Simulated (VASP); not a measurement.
# Al16N15O (a cell with a defect) in VASP: notebook

The runs below take Al16N15O (a cell with a defect) through single point, with PBE.

Program: VASP 6.6.1. These are calculated values, not measurements. Logs are shortened: lines on timing, memory, paths and dates and some standing lists are left out, and cuts for length are marked.

## 1. The cell of the first run

The cell holds a defect, 32 atoms: a = 6.260 Å, b = 6.260 Å, c = 10.035 Å, α = 90.00°, β = 90.00°, γ = 120.00°.

## 2. Single point, PBE

Contents of INCAR:

```
  ALGO = Normal
  EDIFF = 1E-6
  ENCUT = 520
  GGA = PE
  ISIF = 2
  ISMEAR = 0
  LASPH = True
  LCHARG = False
  LREAL = Auto
  LWAVE = False
  NBANDS = 86
  NELECT = 130.0
  NELM = 100
  PREC = Accurate
  SIGMA = 0.01
```

Contents of KPOINTS:

```
Automatic mesh
0
Gamma
  1 1 1
  0.25 0.25 0.25
```

Contents of POSCAR:

```
Al16N15O
1.0
    6.2595139092      0.0000000618      0.0000000000
   -3.1297570081      5.4208980298      0.0000000000
    0.0000000000      0.0000000000     10.0348065900
Al N O
16 15 1
Direct
    0.3352572221      0.1667096948      0.2492228664
    0.1686360619      0.3337325960      0.5014733089
    0.3316673542      0.1702533869      0.7506305460
    0.1660697424      0.3360684109      1.0054510148
    0.3367680057      0.6704233871      0.2562251623
    0.1550396179      0.8316938278      0.5016626856
    0.3241154822      0.6684277589      0.7567127398
    0.1662217027      0.8370722267      0.9958895544
    0.8322280489      0.1659753957      0.2566466238
    0.6706826515      0.3502550095      0.5023001414
    0.8339932005      0.1781085763      0.7567930212
    0.6651232800      0.3357777909      0.9958299943
    0.8417072124      0.6606758094      0.2295124678
    0.6697682668      0.8299948576      0.5217045934
    0.8235993436      0.6774799445      0.7350120020
    0.6657739894      0.8367245377      0.9980711559
    0.3363502762      0.1652206975      0.4372725563
    0.1685701810      0.3341397440      0.1944356333
    0.3300272330      0.1721654456      0.9393561022
    0.1660425706      0.3362957843      0.6932895626
    0.3392086204      0.6733302002      0.4456567283
    0.1790963262      0.8392595408      0.1827655003
    0.3274735237      0.6659390075      0.9451206316
    0.1675420031      0.8360044790      0.6938176323
    0.8287804433      0.1627278546      0.4463280827
    0.6627865963      0.3229461665      0.1829095913
    0.8362007657      0.1748454348      0.9452718686
    0.6658520769      0.3340311561      0.6947092846
    0.6719967028      0.8314740198      0.1911250964
    0.8308691116      0.6712560680      0.9380159955
    0.6521983611      0.8502663481      0.7118327645
    0.8895232307      0.6144901805      0.3964477728
```

Potentials or basis: VASP PAW PBE potentials, release 64 (Al, N, O).

Run with:

```sh
$ cat potpaw_PBE.64/Al/POTCAR potpaw_PBE.64/N/POTCAR potpaw_PBE.64/O/POTCAR > POTCAR
$ mpirun -np 1 vasp_std > vasp.out
```

OUTCAR:

```text
EDIFF = 1E-6
   ENCUT = 520
   GGA = PE
   ISIF = 2
   ISMEAR = 0
   LASPH = True
   LREAL = Auto
   NELECT = 130.0
   NELM = 100
   PREC = Accurate

 ion  position               nearest neighbor table
   1  0.335  0.167  0.249-  17 1.89  18 1.89  26 1.90  22 1.90   4 3.06   8 3.11  12 3.11   2 3.11
                             5 3.11   9 3.11   6 3.12  10 3.12  13 3.14  13 3.14   9 3.15   5 3.15
   2  0.169  0.334  0.501-  25 1.92  21 1.92  20 1.93  17 1.93   9 3.06   3 3.06   5 3.06  10 3.09
                             6 3.10   1 3.11  14 3.13   7 3.14  11 3.14  14 3.14   6 3.16  10 3.17
   3  0.332  0.170  0.751-  20 1.89  19 1.89  28 1.90  24 1.90   8 3.05  12 3.05   2 3.06  10 3.10
                             6 3.10   7 3.12  11 3.12   4 3.13  15 3.13  15 3.14  11 3.14   7 3.14
   4  0.166  0.336  0.005-  27 1.89  23 1.89  18 1.90  19 1.90   1 3.06  11 3.08   7 3.08   5 3.10
                             9 3.10   3 3.13   8 3.13  12 3.13  16 3.13  16 3.13  12 3.14   8 3.14
   5  0.337  0.670  0.256-  21 1.90  22 1.92  18 1.93  29 1.93   2 3.06  13 3.08   6 3.09   4 3.10
                             9 3.10   1 3.11  16 3.15   1 3.15   9 3.16   8 3.19  13 3.20  14 3.22
   6  0.155  0.832  0.502-  32 1.86  17 1.92  24 1.93  21 1.94  15 2.95  10 3.02  14 3.04   5 3.09
                             3 3.10   2 3.10   1 3.12   7 3.13   2 3.16  13 3.22  14 3.23  10 3.24
   7  0.324  0.668  0.757-  31 1.84  24 1.87  23 1.89  20 1.91   8 2.98  14 3.01  16 3.05  11 3.07
                             4 3.08  15 3.11   3 3.12   6 3.13   2 3.14   3 3.14  15 3.17  11 3.19
   8  0.166  0.837  0.996-  23 1.87  22 1.88  19 1.90  30 1.91  13 2.93   7 2.98   3 3.05   1 3.11
                            12 3.12   4 3.13  16 3.13  16 3.13   4 3.14  12 3.14   5 3.19  15 3.21
   9  0.832  0.166  0.257-  25 1.90  26 1.92  18 1.93  29 1.93   2 3.06  13 3.08  10 3.10   5 3.10
                             4 3.10   1 3.11   1 3.15  16 3.15   5 3.16  12 3.19  13 3.20  14 3.22
  10  0.671  0.350  0.502-  32 1.86  17 1.93  28 1.93  25 1.96  15 2.93  14 3.01   6 3.02   2 3.09
                             3 3.10   9 3.10   1 3.12  11 3.14   2 3.17  13 3.21   6 3.24  14 3.26
  11  0.834  0.178  0.757-  31 1.84  28 1.86  27 1.89  20 1.91  12 2.98  14 3.02  16 3.05   7 3.07
                             4 3.08  15 3.11   3 3.12  10 3.14   2 3.14   3 3.14  15 3.17   7 3.19
  12  0.665  0.336  0.996-  27 1.87  26 1.88  19 1.90  30 1.91  13 2.93  11 2.98   3 3.05   1 3.11
                             8 3.12  16 3.13   4 3.13  16 3.13   4 3.14   8 3.14   9 3.19  15 3.21
  13  0.842  0.661  0.230-  32 1.75  29 1.89  22 1.89  26 1.89   8 2.93  12 2.93  16 3.01   9 3.08
                             5 3.08   1 3.14   1 3.14   5 3.20   9 3.20  10 3.21   6 3.22
  14  0.670  0.830  0.522-  31 1.92  21 1.95  25 1.96  15 2.71  10 3.01   7 3.01  11 3.02   6 3.04
                             2 3.13   2 3.14   5 3.22   9 3.22   6 3.23  10 3.26
  15  0.824  0.677  0.735-  31 1.88  28 1.91  24 1.91  30 2.04  14 2.71  10 2.93   6 2.95   7 3.11
                            11 3.11   3 3.13   3 3.14  16 3.15  11 3.17   7 3.17  12 3.21   8 3.21
  16  0.666  0.837  0.998-  30 1.89  27 1.91  23 1.91  29 1.94  13 3.01  11 3.05   7 3.05  12 3.13
                             8 3.13   4 3.13   8 3.13   4 3.13  12 3.13   5 3.15   9 3.15  15 3.15
  17  0.336  0.165  0.437-   1 1.89   6 1.92  10 1.93   2 1.93
  18  0.169  0.334  0.194-   1 1.89   4 1.90   5 1.93   9 1.93
  19  0.330  0.172  0.939-   3 1.89   4 1.90  12 1.90   8 1.90
  20  0.166  0.336  0.693-   3 1.89  11 1.91   7 1.91   2 1.93
  21  0.339  0.673  0.446-   5 1.90   2 1.92   6 1.94  14 1.95
  22  0.179  0.839  0.183-   8 1.88  13 1.89   1 1.90   5 1.92
  23  0.327  0.666  0.945-   8 1.87   4 1.89   7 1.89  16 1.91
  24  0.168  0.836  0.694-   7 1.87   3 1.90  15 1.91   6 1.93
  25  0.829  0.163  0.446-   9 1.90   2 1.92  14 1.96  10 1.96
  26  0.663  0.323  0.183-  12 1.88  13 1.89   1 1.90   9 1.92
  27  0.836  0.175  0.945-  12 1.87   4 1.89  11 1.89  16 1.91
  28  0.666  0.334  0.695-  11 1.86   3 1.90  15 1.91  10 1.93
  29  0.672  0.831  0.191-  13 1.89   9 1.93   5 1.93  16 1.94
  30  0.831  0.671  0.938-  16 1.89   8 1.91  12 1.91  15 2.04
  31  0.652  0.850  0.712-  11 1.84   7 1.84  15 1.88  14 1.92
  32  0.890  0.614  0.396-  13 1.75   6 1.86  10 1.86

  LATTYP: Found a hexagonal cell.
 ALAT       =     6.2595139092
 C/A-ratio  =     1.6031287310

  Lattice vectors:

 A1 = (   6.2595139092,   0.0000000618,   0.0000000000)
 A2 = (  -3.1297570081,   5.4208980298,   0.0000000000)
 A3 = (   0.0000000000,   0.0000000000,  10.0348065900)

Analysis of symmetry for initial positions (statically):
=====================================================================
 Subroutine PRICEL returns:
 Original cell was already a primitive cell.

 Routine SETGRP: Setting up the symmetry group for a
 hexagonal supercell.

 Subroutine GETGRP returns: Found  1 space group operations
 (whereof  1 operations were pure point group operations)
 out of a pool of 24 trial point group operations.

The static configuration has the point symmetry C_1 .

Analysis of symmetry for dynamics (positions and initial velocities):
=====================================================================
 Subroutine PRICEL returns:
 Original cell was already a primitive cell.

 Routine SETGRP: Setting up the symmetry group for a
[... 96 lines left out ...]

 KPOINTS: Automatic mesh

Automatic generation of k-mesh.
 Grid dimensions read from file:
 generate k-points for:    1    1    1

 Generating k-lattice:

  Cartesian coordinates                     Fractional coordinates (reciprocal lattice)
     0.159756813  0.092235641  0.000000000     1.000000000 -0.000000000  0.000000000
    -0.000000002  0.184471279  0.000000000     0.000000000  1.000000000  0.000000000
     0.000000000  0.000000000  0.099653141     0.000000000  0.000000000  1.000000000

  Length of vectors
     0.184471279  0.184471279  0.099653141

  Shift w.r.t. Gamma in fractional coordinates (k-lattice)
     0.250000000  0.250000000  0.250000000

 Subroutine IBZKPT returns following result:
 ===========================================

 Found      6 irreducible k-points:

 Following reciprocal coordinates:
            Coordinates               Weight
  0.250000  0.250000  0.250000      2.000000
 -0.250000  0.500000  0.250000      2.000000
  0.500000  0.250000  0.250000      2.000000
 -0.250000 -0.250000  0.250000      2.000000
  0.250000  0.500000  0.250000      2.000000
  0.500000 -0.250000  0.250000      2.000000
   k-points           NKPTS =      6   k-points in BZ     NKDIM =      6   number of bands    NBANDS=     86
   number of dos      NEDOS =    301   number of ions     NIONS =     32
   total plane-waves  NPLWV = 184320
   dimension x,y,z NGX =    48 NGY =   48 NGZ =   80
   dimension x,y,z NGXF=    96 NGYF=   96 NGZF=  160
   ions per type =              16  15   1
   NGX,Y,Z   is equivalent  to a cutoff of  12.75, 12.75, 13.25 a.u.
   NGXF,Y,Z  is equivalent  to a cutoff of  25.50, 25.50, 26.51 a.u.
 SYSTEM =  unknown system
   PREC   = accura    normal or accurate (medium, high low for compatibility)
   ISTART =      0    job   : 0-new  1-cont  2-samecut
   ICHARG =      2    charge: 1-file 2-atom 10-const
   ISPIN  =      1    spin polarized calculation?
   LNONCOLLINEAR =      F non collinear calculations
   LSORBIT =      F    spin-orbit coupling
   LASPH  =      T    aspherical Exc in radial PAW
   ENCUT  =  520.0 eV  38.22 Ry    6.18 a.u.  11.64 11.64 18.66*2*pi/ulx,y,z
   NELM   =    100;   NELMIN=  2; NELMDL= -5     # of ELM steps
   EDIFF  = 0.1E-05   stopping-criterion for ELM
   LREAL  =      T    real-space projection
   EDIFFG = 0.1E-04   stopping-criterion for IOM
   NSW    =      0    number of steps for IOM
   IBRION =     -1    ionic relax: 0-MD 1-quasi-New 2-CG
   NFREE  =      0    steps in history (QN), initial steepest desc. (CG)
   ISIF   =      2    stress and relaxation
   ISYM   =      2    0-nonsym 1-usesym 2-fastsym
   POTIM  = 0.5000    time-step for ionic-motion
   TEBEG  =    0.0;   TEEND  =   0.0 temperature during run
   PSTRESS=    0.0 pullay stress
   NELECT =     130.0000    total number of electrons
   NUPDOWN=      -1.0000    fix difference up-down
   EMIN   =  10.00;   EMAX   =-10.00  energy-range for DOS
   EFERMI =   0.00;   METHOD = LEGACY
   ISMEAR =     0;   SIGMA  =   0.01  broadening in eV -4-tet -1-fermi 0-gaus
   EFERMI_NEDOS =   21; number of points for ismear=-14 and -15
   IALGO  =     38    algorithm
   IMIX   =      4    mixing-type and parameters
     AMIX     =   0.40;   BMIX     =  1.00
     AMIX_MAG =   1.60;   BMIX_MAG =  1.00
  volume/ion in A,a.u.               =      10.64        71.81
  Fermi-wavevector in a.u.,A,eV,Ry     =   1.187633  2.244301 19.190645  1.410473
  Thomas-Fermi vector in A             =   2.323780
   LORBIT       =      0    0 simple, 1 ext, 2 COOP (PROOUT), +10 PAW based schemes
   GGA     = PE    functional components
   LHFCALC =     F    Hartree Fock is set to
   AEXX    =    0.0000 exact exchange contribution
   IVDW    =     0    specifies the selected vdW correction
   LEPSILON=     F    determine dielectric tensor
   LRPA    =     F    only Hartree local field effects (RPA)
 non-spin polarized calculation
 Gauss-broadening in eV      SIGMA  =   0.01
  energy-cutoff  :      520.00
  volume of cell :      340.50
 maximum number of plane-waves:      9148
 NGX is ok and might be reduce to    48
   NGX = 23   NGY = 23   NGZ = 37

 number of electron     130.0000005 magnetization

 Free energy of the ion-electron system (eV)
  ---------------------------------------------------
  ext. energy  EPLUGINS =         0.00000000
  ---------------------------------------------------
  free energy    TOTEN  =      -227.27782307 eV

  energy without entropy =     -227.27782307  energy(sigma->0) =     -227.27782307

 E-fermi :   9.4164     XC(G=0): -10.8969

 val. band max:        9.3135948453   @ k =  -0.2500   0.5000   0.2500
 cond. band min:      10.7681256791   @ k =  -0.2500  -0.2500   0.2500
 fundamental gap:      1.4545308339
 Fermi energy:         9.4164210255

 k-point     1 :       0.2500    0.2500    0.2500
  band No.  band energies     occupation
      1     -11.8679      2.00000
      2      -8.6136      2.00000
      3      -8.1199      2.00000
      4      -8.0339      2.00000
      5      -7.9031      2.00000
      6      -7.5861      2.00000
[... 469 lines left out ...]
     76      12.8473      0.00000
     77      13.0716      0.00000
 [bands above 77 left out]

------------------------ aborting loop because EDIFF is reached ----------------------------------------

  FORCE on cell =-STRESS in cart. coord.  units (eV):
  Direction    XX          YY          ZZ          XY          YZ          ZX
  --------------------------------------------------------------------------------------
  -------------------------------------------------------------------------------------
  Total       11.4156944      7.8803601     24.5845408     -2.7489057      1.6662515     -3.1119062
  in kB       53.7145649     37.0796641    115.6782814    -12.9344977      7.8402567    -14.6425334
  external PRESSURE =      68.8241701 kB  Pullay stress =       0.0000000 kB

 VOLUME and BASIS-vectors are now :
 -----------------------------------------------------------------------------
  energy-cutoff  :      520.00
  volume of cell :      340.50
      direct lattice vectors                 reciprocal lattice vectors
     6.259513909  0.000000062  0.000000000     0.159756813  0.092235641  0.000000000
    -3.129757008  5.420898030  0.000000000    -0.000000002  0.184471279  0.000000000
     0.000000000  0.000000000 10.034806590     0.000000000  0.000000000  0.099653141

 POSITION                                       TOTAL-FORCE (eV/Angst)
 -----------------------------------------------------------------------------------
      1.57679      0.90372      2.50090         0.104188     -0.051374     -0.046001
      0.01108      1.80913      5.03219        -0.060263      0.027265     -0.028565
      1.54322      0.92293      7.53243         0.131558     -0.078942     -0.013376
     -0.01230      1.82179      0.05470        -0.107290      0.065892      0.022781
      0.00974      3.63430      2.57117         0.117056     -0.044070      0.008903
     -1.63253      4.50853      5.03409        -0.167259     -0.042552     -0.001855
[... 24 lines left out ...]
      1.42132      4.60921      7.14310        -0.159092      0.082096      0.096669
      3.64478      3.33109      3.97828         0.295856     -0.172379     -0.056695
 -----------------------------------------------------------------------------------
    total drift:                               -0.006314      0.008622      0.012521

  FREE ENERGIE OF THE ION-ELECTRON SYSTEM (eV)
  ---------------------------------------------------
  free  energy   TOTEN  =      -227.2778230689 eV

  energy  without entropy=     -227.2778230689  energy(sigma->0) =     -227.27782307
```

It took 5.2 min on 1 thread of Intel Xeon Platinum 8559C (Emerald Rapids), shared host; peak memory 0.47 GiB.

Results:

| Quantity | Value |
| --- | --- |
| Free energy | -227.2778 eV |
| Largest force | 0.347 eV/Å |

Forces on the atoms (eV/Å):
```
Al   0.104 -0.051 -0.046
Al  -0.060  0.027 -0.029
Al   0.132 -0.079 -0.013
Al  -0.107  0.066  0.023
Al   0.117 -0.044  0.009
Al  -0.167 -0.043 -0.002
Al   0.126 -0.058  0.001
Al  -0.122  0.073 -0.021
Al   0.093 -0.068  0.037
Al  -0.033  0.140  0.004
Al   0.108 -0.085 -0.005
Al  -0.143  0.088 -0.004
Al   0.112 -0.076  0.044
Al   0.079 -0.012 -0.159
Al   0.124 -0.056 -0.039
Al  -0.119  0.063  0.020
N   -0.123  0.098  0.215
N   -0.183  0.097 -0.045
N    0.137 -0.098  0.020
N   -0.144  0.086 -0.070
N    0.090 -0.015 -0.033
N   -0.139  0.060  0.070
N    0.182 -0.055 -0.068
N   -0.126  0.136  0.084
N    0.027 -0.064 -0.049
N   -0.113  0.129  0.075
N    0.180 -0.141 -0.084
N   -0.168  0.014  0.060
N   -0.197  0.065 -0.083
N    0.196 -0.107  0.047
N   -0.159  0.082  0.097
O    0.296 -0.172 -0.057
```

Caveat: the k points lie up to 0.58 Å⁻¹ apart; the cell carries a net charge on a neutralising background, which shifts energy and pressure; the cell is charged against a uniform background, so pressure and absolute levels hang on convention.

(Part 1 of 2 ends here.)
